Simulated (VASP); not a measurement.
# BaTiO3 in VASP: notebook

BaTiO3 is run at these levels: PBE, PBE+U; tasks: single point, relaxation of shape and atoms at fixed volume.

Everything below comes from runs of VASP 6.6.1. Logs are shortened: lines on timing, memory, paths and dates and some standing lists are left out, and cuts for length are marked.

### 1 The cell of the first run

It takes space group R3m (No. 160, trigonal). The conventional cell has a = 5.726 Å, b = 5.726 Å, c = 7.069 Å, α = 90.00°, β = 90.00°, γ = 120.00°. Within 3.7 Å of Ba (site symmetry 3m) lie 12 O at 2.78 to 2.98 Å and 8 Ti at 3.43 to 3.63 Å. Ti (site symmetry 3m) has 6 O at 1.87 to 2.21 Å within 2.5 Å. O (site symmetry m) has 2 Ti at 1.87 to 2.21 Å within 2.5 Å. Within 2.5 Å of O (site symmetry m) lie 2 Ti at 1.87 to 2.21 Å.

### 2 Single point, PBE

The input, INCAR:

```
ALGO = Normal
EDIFF = 1E-6
ENCUT = 1340
GGA = PE
GGA_COMPAT = F
ISIF = 2
ISMEAR = 0
LASPH = T
LCHARG = F
LREAL = F
LWAVE = F
NBANDS = 51
NELM = 120
PREC = Accurate
SIGMA = 0.1
```

The input, KPOINTS:

```
k-points
0
Gamma
  4 4 2
```

The input, POSCAR:

```
BaTiO3
1.0
   -2.8628964670     -1.6528940459     -2.3563485123
    0.0000000000      3.3057880917     -2.3563485123
    5.7257929340     -3.3057880918     -4.7126970246
Ba Ti O
2 2 6
Direct
    0.9949894135      0.9949894135      0.9974947068
    0.9949894135      0.9949894135      0.4974947068
    0.4808322642      0.4808322642      0.7404161321
    0.4808322642      0.4808322642      0.2404161321
    0.5116342274      0.0222098174      0.7558171137
    0.5116342274      0.0222098174      0.2558171137
    0.5116342274      0.5116342274      0.5111049087
    0.5116342274      0.5116342274      0.0111049087
    0.0222098174      0.5116342274      0.7558171137
    0.0222098174      0.5116342274      0.2558171137
```

Potentials or basis: VASP PAW PBE potentials, release 64 (Ba_sv, Ti_sv, O_h).

The run is started by

```
$ cat potpaw_PBE.64/Ba_sv/POTCAR potpaw_PBE.64/Ti_sv/POTCAR potpaw_PBE.64/O_h/POTCAR > POTCAR
$ mpirun -np 1 vasp_std > vasp.out
```

OUTCAR:

```text
EDIFF = 1E-6
   ENCUT = 1340
   GGA = PE
   ISIF = 2
   ISMEAR = 0
   LASPH = T
   LREAL = F
   NELM = 120
   PREC = Accurate

 ion  position               nearest neighbor table
   1  0.995  0.995  0.997-   8 2.78   9 2.78   5 2.78  10 2.87   6 2.87   8 2.87   8 2.87   9 2.87
                             5 2.87  10 2.98   6 2.98   8 2.98   4 3.43   4 3.48   4 3.48   3 3.48
   2  0.995  0.995  0.497-   7 2.78  10 2.78   6 2.78   9 2.87   5 2.87   7 2.87   7 2.87  10 2.87
                             6 2.87   9 2.98   5 2.98   7 2.98   3 3.43   3 3.48   3 3.48   4 3.48
   3  0.481  0.481  0.740-   5 1.87   9 1.87   7 1.87   5 2.21   9 2.21   8 2.21   2 3.43   2 3.48
                             2 3.48   1 3.48   2 3.54   1 3.54   1 3.54   1 3.63
   4  0.481  0.481  0.240-   6 1.87  10 1.87   8 1.87   6 2.21  10 2.21   7 2.21   1 3.43   1 3.48
                             1 3.48   2 3.48   1 3.54   2 3.54   2 3.54   2 3.63
   5  0.512  0.022  0.756-   3 1.87   3 2.21   1 2.78   2 2.87   1 2.87   2 2.98
   6  0.512  0.022  0.256-   4 1.87   4 2.21   2 2.78   1 2.87   2 2.87   1 2.98
   7  0.512  0.512  0.511-   3 1.87   4 2.21   2 2.78   2 2.87   2 2.87   2 2.98
   8  0.512  0.512  0.011-   4 1.87   3 2.21   1 2.78   1 2.87   1 2.87   1 2.98
   9  0.022  0.512  0.756-   3 1.87   3 2.21   1 2.78   2 2.87   1 2.87   2 2.98
  10  0.022  0.512  0.256-   4 1.87   4 2.21   2 2.78   1 2.87   2 2.87   1 2.98

  LATTYP: Found a base centered monoclinic cell.
 ALAT       =     5.7565395988
 B/A-ratio  =     0.9946588286
 C/A-ratio  =     1.4104418404
 COS(beta)  =    -0.0075535300

  Lattice vectors:

 A1 = (   2.8628964670,   1.6528940459,   2.3563485123)
 A2 = (   0.0000000000,  -3.3057880917,   2.3563485123)
 A3 = (   5.7257929340,  -3.3057880918,  -4.7126970246)

Analysis of symmetry for initial positions (statically):
=====================================================================
 Subroutine PRICEL returns following result:

  LATTYP: Found a trigonal (rhomboedric) cell.
 ALAT       =     4.0596321532
 COS(alpha) =     0.0053554353

  Lattice vectors:

 A1 = (  -2.8628964670,  -1.6528940459,  -2.3563485123)
 A2 = (   0.0000000000,   3.3057880917,  -2.3563485123)
 A3 = (   2.8628964670,  -1.6528940459,  -2.3563485123)

   2 primitive cells build up your supercell.

 Routine SETGRP: Setting up the symmetry group for a
 base centered monoclinic supercell.

 Subroutine GETGRP returns: Found  2 space group operations
 (whereof  2 operations were pure point group operations)
 out of a pool of  4 trial point group operations.

The static configuration has the point symmetry C_1h.

Analysis of symmetry for dynamics (positions and initial velocities):
=====================================================================
 Subroutine PRICEL returns following result:

  LATTYP: Found a trigonal (rhomboedric) cell.
 ALAT       =     4.0596321532
 COS(alpha) =     0.0053554353

  Lattice vectors:

 A1 = (  -2.8628964670,  -1.6528940459,  -2.3563485123)
 A2 = (   0.0000000000,   3.3057880917,  -2.3563485123)
 A3 = (   2.8628964670,  -1.6528940459,  -2.3563485123)

   2 primitive cells build up your supercell.

 Routine SETGRP: Setting up the symmetry group for a
 base centered monoclinic supercell.

 Subroutine GETGRP returns: Found  2 space group operations
 (whereof  2 operations were pure point group operations)
 out of a pool of  4 trial point group operations.

The dynamic configuration has the point symmetry C_1h.

 Subroutine INISYM returns: Found  2 space group operations
 (whereof  2 operations are pure point group operations),
 and found     2 'primitive' translations

----------------------------------------------------------------------------------------

                                     Primitive cell

  volume of cell :      66.9024

  direct lattice vectors                    reciprocal lattice vectors
    -2.862896467 -1.652894046 -2.356348512    -0.174648300 -0.100833243 -0.141461813
     0.000000000  3.305788092 -2.356348512     0.000000000  0.201666486 -0.141461813
     2.862896467 -1.652894046 -2.356348512     0.174648300 -0.100833243 -0.141461813

  length of vectors
     4.059632153  4.059632153  4.059632153     0.246334764  0.246334764  0.246334764
[... 50 lines left out ...]
|        whereas your k-lattice is rhombohedral (trigonal).                   |
|                                                                             |
|     Results are often still useful ...                                      |
|                                                                             |
 -----------------------------------------------------------------------------

 Subroutine IBZKPT returns following result:
 ===========================================

 Found     14 irreducible k-points:

 Following reciprocal coordinates:
            Coordinates               Weight
  0.000000  0.000000  0.000000      1.000000
  0.250000  0.000000  0.000000      4.000000
  0.500000  0.000000  0.000000      2.000000
  0.250000  0.250000 -0.000000      2.000000
  0.500000  0.250000  0.000000      4.000000
 -0.250000  0.250000 -0.000000      2.000000
  0.500000  0.500000 -0.000000      1.000000
  0.000000  0.000000  0.500000      1.000000
  0.250000  0.000000  0.500000      4.000000
  0.500000  0.000000  0.500000      2.000000
  0.250000  0.250000  0.500000      2.000000
  0.500000  0.250000  0.500000      4.000000
 -0.250000  0.250000  0.500000      2.000000
  0.500000  0.500000  0.500000      1.000000
   k-points           NKPTS =     14   k-points in BZ     NKDIM =     14   number of bands    NBANDS=     51
   number of dos      NEDOS =    301   number of ions     NIONS =     10
   total plane-waves  NPLWV = 225792
   dimension x,y,z NGX =    48 NGY =   48 NGZ =   98
   dimension x,y,z NGXF=    96 NGYF=   96 NGZF=  196
   ions per type =               2   2   6
   NGX,Y,Z   is equivalent  to a cutoff of  19.66, 19.66, 20.07 a.u.
   NGXF,Y,Z  is equivalent  to a cutoff of  39.31, 39.31, 40.13 a.u.
 SYSTEM =  unknown system
   PREC   = accura    normal or accurate (medium, high low for compatibility)
   ISTART =      0    job   : 0-new  1-cont  2-samecut
   ICHARG =      2    charge: 1-file 2-atom 10-const
   ISPIN  =      1    spin polarized calculation?
   LNONCOLLINEAR =      F non collinear calculations
   LSORBIT =      F    spin-orbit coupling
   LASPH  =      T    aspherical Exc in radial PAW
   ENCUT  = 1340.0 eV  98.49 Ry    9.92 a.u.  12.12 12.12 24.23*2*pi/ulx,y,z
   NELM   =    120;   NELMIN=  2; NELMDL= -5     # of ELM steps
   EDIFF  = 0.1E-05   stopping-criterion for ELM
   LREAL  =      F    real-space projection
   EDIFFG = 0.1E-04   stopping-criterion for IOM
   NSW    =      0    number of steps for IOM
   IBRION =     -1    ionic relax: 0-MD 1-quasi-New 2-CG
   NFREE  =      0    steps in history (QN), initial steepest desc. (CG)
   ISIF   =      2    stress and relaxation
   ISYM   =      2    0-nonsym 1-usesym 2-fastsym
   POTIM  = 0.5000    time-step for ionic-motion
   TEBEG  =    0.0;   TEEND  =   0.0 temperature during run
   PSTRESS=    0.0 pullay stress
   NELECT =      80.0000    total number of electrons
   NUPDOWN=      -1.0000    fix difference up-down
   EMIN   =  10.00;   EMAX   =-10.00  energy-range for DOS
   EFERMI =   0.00;   METHOD = LEGACY
   ISMEAR =     0;   SIGMA  =   0.10  broadening in eV -4-tet -1-fermi 0-gaus
   EFERMI_NEDOS =   21; number of points for ismear=-14 and -15
   IALGO  =     38    algorithm
   IMIX   =      4    mixing-type and parameters
     AMIX     =   0.40;   BMIX     =  1.00
     AMIX_MAG =   1.60;   BMIX_MAG =  1.00
  volume/ion in A,a.u.               =      13.38        90.30
  Fermi-wavevector in a.u.,A,eV,Ry     =   1.379159  2.606233 25.879365  1.902080
  Thomas-Fermi vector in A             =   2.504154
   LORBIT       =      0    0 simple, 1 ext, 2 COOP (PROOUT), +10 PAW based schemes
   GGA     = PE    functional components
   LHFCALC =     F    Hartree Fock is set to
   AEXX    =    0.0000 exact exchange contribution
   IVDW    =     0    specifies the selected vdW correction
   LEPSILON=     F    determine dielectric tensor
   LRPA    =     F    only Hartree local field effects (RPA)
 non-spin polarized calculation
 Gauss-broadening in eV      SIGMA  =   0.10
  energy-cutoff  :     1340.00
  volume of cell :      133.80
 maximum number of plane-waves:     14932
   NGX = 25   NGY = 25   NGZ = 49

 number of electron      79.9999998 magnetization

 Free energy of the ion-electron system (eV)
  ---------------------------------------------------
  ext. energy  EPLUGINS =         0.00000000
  ---------------------------------------------------
  free energy    TOTEN  =       -80.17022527 eV

  energy without entropy =      -80.17022527  energy(sigma->0) =      -80.17022527

 E-fermi :   4.2937     XC(G=0): -11.0119

 val. band max:        3.7701269772   @ k =   0.5000   0.5000  -0.0000
 cond. band min:       6.3582356995   @ k =   0.0000   0.0000   0.0000
 fundamental gap:      2.5881087223
 Fermi energy:         4.2936768399

 k-point     1 :       0.0000    0.0000    0.0000
  band No.  band energies     occupation
      1     -52.5163      2.00000
      2     -52.5155      2.00000
      3     -28.8133      2.00000
      4     -28.7714      2.00000
      5     -28.7693      2.00000
      6     -28.7693      2.00000
[... 745 lines left out ...]
     50      10.9682      0.00000
     51      11.2139      0.00000

------------------------ aborting loop because EDIFF is reached ----------------------------------------

  FORCE on cell =-STRESS in cart. coord.  units (eV):
  Direction    XX          YY          ZZ          XY          YZ          ZX
  --------------------------------------------------------------------------------------
  -------------------------------------------------------------------------------------
  Total        1.1750068      1.1755398      1.1111094      0.0004616      0.0014943     -0.0025883
  in kB       14.0695279     14.0759104     13.3044208      0.0055274      0.0178932     -0.0309928
  external PRESSURE =      13.8166197 kB  Pullay stress =       0.0000000 kB

 VOLUME and BASIS-vectors are now :
 -----------------------------------------------------------------------------
  energy-cutoff  :     1340.00
  volume of cell :      133.80
      direct lattice vectors                 reciprocal lattice vectors
    -2.862896467 -1.652894046 -2.356348512    -0.174648300 -0.100833243 -0.141461813
     0.000000000  3.305788092 -2.356348512     0.000000000  0.201666486 -0.141461813
     5.725792934 -3.305788092 -4.712697025     0.087324150 -0.050416621 -0.070730907

 POSITION                                       TOTAL-FORCE (eV/Angst)
 -----------------------------------------------------------------------------------
      2.86290     -1.65289     -9.38997         0.000111     -0.000064     -0.046824
      0.00000     -0.00000     -7.03363         0.000111     -0.000064     -0.046824
      2.86290     -1.65289     -5.75537         0.000133     -0.000077     -0.012155
      0.00000     -0.00000     -3.39903         0.000133     -0.000077     -0.012155
      2.86290     -3.27083     -4.81986        -0.000192     -0.019551      0.019729
     -0.00000     -1.61793     -2.46351        -0.000192     -0.019551      0.019729
      1.46173     -0.84393     -4.81986        -0.016888      0.009750      0.019522
     -1.40117      0.80897     -2.46351        -0.016888      0.009750      0.019522
      4.26407     -0.84393     -4.81986         0.016836      0.009942      0.019729
      1.40117      0.80897     -2.46351         0.016836      0.009942      0.019729
 -----------------------------------------------------------------------------------
    total drift:                               -0.001245      0.000719      0.003880

  FREE ENERGIE OF THE ION-ELECTRON SYSTEM (eV)
  ---------------------------------------------------
  free  energy   TOTEN  =       -80.1702252718 eV

  energy  without entropy=      -80.1702252718  energy(sigma->0) =      -80.17022527
```

Wall time 8.5 min (1 thread of Intel Xeon Platinum 8259CL at 2.50GHz (Skylake/Cascade Lake), shared host); peak memory 0.7 GiB.

What came out:

| Item | Value |
| --- | --- |
| Free energy | -80.1702 eV |
| Pressure | 1.4 GPa |
| Largest force | 0.047 eV/Å |
| Band gap on the k mesh | 2.59 eV |

Forces on the atoms (eV/Å):
```
Ba   0.000  0.000 -0.047
Ba   0.000  0.000 -0.047
Ti   0.000  0.000 -0.012
Ti   0.000  0.000 -0.012
O    0.000 -0.020  0.020
O    0.000 -0.020  0.020
O   -0.017  0.010  0.020
O   -0.017  0.010  0.020
O    0.017  0.010  0.020
O    0.017  0.010  0.020
```

Caveat: spin-orbit coupling is left out, which moves the levels of the heavy elements. A k mesh can miss the band edges.

### 3 Single point, PBE+U

The input, INCAR:

```
SYSTEM = BaTiO3
PREC = Accurate
ENCUT = 1340
EDIFF = 1E-6
ISMEAR = 0
SIGMA = 0.02
LREAL = .False.
LASPH = .True.
NELM = 200
ALGO = Normal
ISIF = 2
LWAVE = .False.
LCHARG = .False.
LMAXMIX = 4
LDAU = .True.
LDAUTYPE = 2
LDAUL = -1 2 -1
LDAUU = 0 4 0
LDAUJ = 0 0 0
LDAUPRINT = 1
GGA = PE
NBANDS = 28
GGA_COMPAT = .False.
```

The input, KPOINTS:

```
regular mesh
0
Gamma
  6 6 6
  0 0 0
```

The input, POSCAR:

```
BaTiO3
1.0
    2.8628964670      1.6528940459      2.3563485123
   -2.8628964670      1.6528940459      2.3563485123
    0.0000000000     -3.3057880917      2.3563485123
Ba Ti O
1 1 3
Direct
    0.0050105865      0.0050105865      0.0050105865
    0.5191677358      0.5191677358      0.5191677358
    0.4883657726      0.4883657726      0.9777901826
    0.4883657726      0.9777901826      0.4883657726
    0.9777901826      0.4883657726      0.4883657726
```

Potentials or basis: VASP PAW PBE potentials, release 64 (Ba_sv, Ti_sv, O_h).

The run is started by

```
$ cat potpaw_PBE.64/Ba_sv/POTCAR potpaw_PBE.64/Ti_sv/POTCAR potpaw_PBE.64/O_h/POTCAR > POTCAR
$ mpirun -np 1 vasp_std > vasp.out
```

OUTCAR:

```text
SYSTEM = BaTiO3
   PREC = Accurate
   ENCUT = 1340
   EDIFF = 1E-6
   ISMEAR = 0
   LREAL = .False.
   LASPH = .True.
   NELM = 200
   ISIF = 2
   GGA = PE

 ion  position               nearest neighbor table
   1  0.005  0.005  0.005-   4 2.78   5 2.78   3 2.78   4 2.87   5 2.87   5 2.87   4 2.87   3 2.87
                             3 2.87   5 2.98   4 2.98   3 2.98   2 3.43   2 3.48   2 3.48   2 3.48
   2  0.519  0.519  0.519-   3 1.87   4 1.87   5 1.87   3 2.21   4 2.21   5 2.21   1 3.43   1 3.48
                             1 3.48   1 3.48   1 3.54   1 3.54   1 3.54   1 3.63
[... 989 lines left out ...]
  -------------------------------------------------------------------------------------
  Total        2.0663230      2.0663230      1.6984800     -0.0000000      0.0000000      0.0000000
  in kB       49.4842920     49.4842920     40.6751894     -0.0000000      0.0000000      0.0000000
  external PRESSURE =      46.5479245 kB  Pullay stress =       0.0000000 kB

 VOLUME and BASIS-vectors are now :
 -----------------------------------------------------------------------------
  energy-cutoff  :     1340.00
  volume of cell :       66.90
      direct lattice vectors                 reciprocal lattice vectors
     2.862896467  1.652894046  2.356348512     0.174648300  0.100833243  0.141461813
    -2.862896467  1.652894046  2.356348512    -0.174648300  0.100833243  0.141461813
     0.000000000 -3.305788092  2.356348512     0.000000000 -0.201666486  0.141461813

 POSITION                                       TOTAL-FORCE (eV/Angst)
 -----------------------------------------------------------------------------------
      0.00000      0.00000      0.03542         0.000000     -0.000000     -0.031110
      0.00000      0.00000      3.67002         0.000000     -0.000000     -1.189638
      0.00000     -1.61793      4.60553         0.000000     -0.554522      0.406916
     -1.40117      0.80897      4.60553        -0.480230      0.277261      0.406916
      1.40117      0.80897      4.60553         0.480230      0.277261      0.406916
 -----------------------------------------------------------------------------------
    total drift:                                0.000000     -0.000000     -0.001073

  FREE ENERGIE OF THE ION-ELECTRON SYSTEM (eV)
  ---------------------------------------------------
  free  energy   TOTEN  =       -37.2775653600 eV

  energy  without entropy=      -37.2775653600  energy(sigma->0) =      -37.27756536
```

It took 3.2 min on 1 thread of Intel Xeon Platinum 8259CL at 2.50GHz (Skylake/Cascade Lake), shared host; peak memory 0.49 GiB.

What came out:

* Free energy: -37.2776 eV
* Pressure: 4.7 GPa
* Largest force: 1.190 eV/Å
* Band gap on the k mesh: 2.98 eV (least direct gap 3.52 eV)

Forces on the atoms (eV/Å):
```
Ba   0.000  0.000 -0.031
Ti   0.000  0.000 -1.190
O    0.000 -0.555  0.407
O   -0.480  0.277  0.407
O    0.480  0.277  0.407
```

Levels at points of the mesh, in eV from the valence-band top:
```csv
k point,band 17,band 18,band 19,band 20,band 21,band 22,band 23,band 24
"(0.00, 0.00, 0.00)",-1.00,-0.63,-0.54,-0.54,2.98,2.98,3.12,4.49
"(0.50, 0.00, 0.00)",-1.61,-1.50,-1.04,-0.92,3.16,4.14,4.28,4.46
"(0.50, 0.50, 0.00)",-1.71,-0.93,-0.85,-0.09,4.24,4.26,4.57,4.86
"(0.50, 0.50, 0.50)",-2.25,-0.04,-0.04,0.00,4.59,4.81,4.81,6.33
```

Eigenvalues of the final occupation matrices:
```
    site  spin  trace               eigenvalues
site 2 d     1   0.84  0.11 0.12 0.12 0.25 0.25
site 2 d     2   0.84  0.11 0.12 0.12 0.25 0.25
```

Caveat: the cell stands under pressure; spin-orbit coupling is left out, which moves the levels of the heavy elements; forces of over 1 eV/Å act on the atoms, so gaps and moduli don't describe the material at rest.

[end of part 1 of 2]
